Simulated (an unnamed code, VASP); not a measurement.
**Two plane-wave programs on CaIrC4N4**

```
Ca Ir C N
1.0
     6.32397    0.00000    0.00000
     0.00000    6.32397    0.00000
     0.00000    0.00000    6.32397
Ca Ir C N
1 1 4 4
Cartesian
  3.1620 3.1620 3.1620
  0.0000 0.0000 0.0000
  1.1348 1.1348 1.1348
  1.1348 5.1892 5.1892
  5.1892 1.1348 5.1892
  5.1892 5.1892 1.1348
  1.8144 1.8144 1.8144
  1.8144 4.5095 4.5095
  4.5095 1.8144 4.5095
  4.5095 4.5095 1.8144
```

Alike in both runs: functional PBE; k mesh 4 × 4 × 4; occupations gaussian, width 0.1 eV; collinear spin.

The unnamed code relaxed the structure, and its values are those at the end. VASP's run is a single point on that final structure, the one shown.

|  | VASP | unnamed code |
| --- | --- | --- |
| version | VASP 6.6.1 | unnamed code |
| potentials or method | VASP PAW PBE potentials, release 64 (Ca_sv, Ir, C, N) | scalar-relativistic, plane waves, PAW |
| plane-wave cutoff (eV) | 520 | 420 |
| valence electrons in the cell | 55 | 63 |

The unnamed code gave:

- gap on the k mesh at the Fermi level (eV): 0.72
- least direct gap on the mesh (eV): 0.75
- pressure (GPa): 0.3
- rms of the force components (eV/Å): 0.011
- net moment per atom (μB): 0.30
- size of the moment on the site where the two differ most (μB): 0.79

Question: Estimate VASP's values.

Answer: gap on the k mesh at the Fermi level (eV): 0.72; least direct gap on the mesh (eV): 0.74; pressure (GPa): 0.8; rms of the force components (eV/Å): 0.136; net moment per atom (μB): 0.30; size of the moment on the site where the two differ most (μB): 1.43.

Site moments also hang on the region over which each program counts them. VASP's potentials hold 55 valence electrons a cell and the unnamed code's 63, so a difference there can come from the potentials and not from the codes.

Spin-orbit coupling is off throughout. Noted on VASP's run: the standard files for N, O and F lose accuracy on very short bonds.

Time and hardware:

- unnamed code: 83 s of wall time on 1 thread of an Intel Xeon Platinum 8223CL (Skylake/Cascade Lake), started by `dft run input.yaml --threads 1 --pin off --max-ram 2560MiB --backend cpu --events-out ev --progress --plain --runs-dir out`.

Each time is that of a single run on a host shared with other jobs, which can slow it. The unnamed code's time covers its whole relaxation, of 5 steps. The unnamed code was a development build. These times show the scale of the cost.
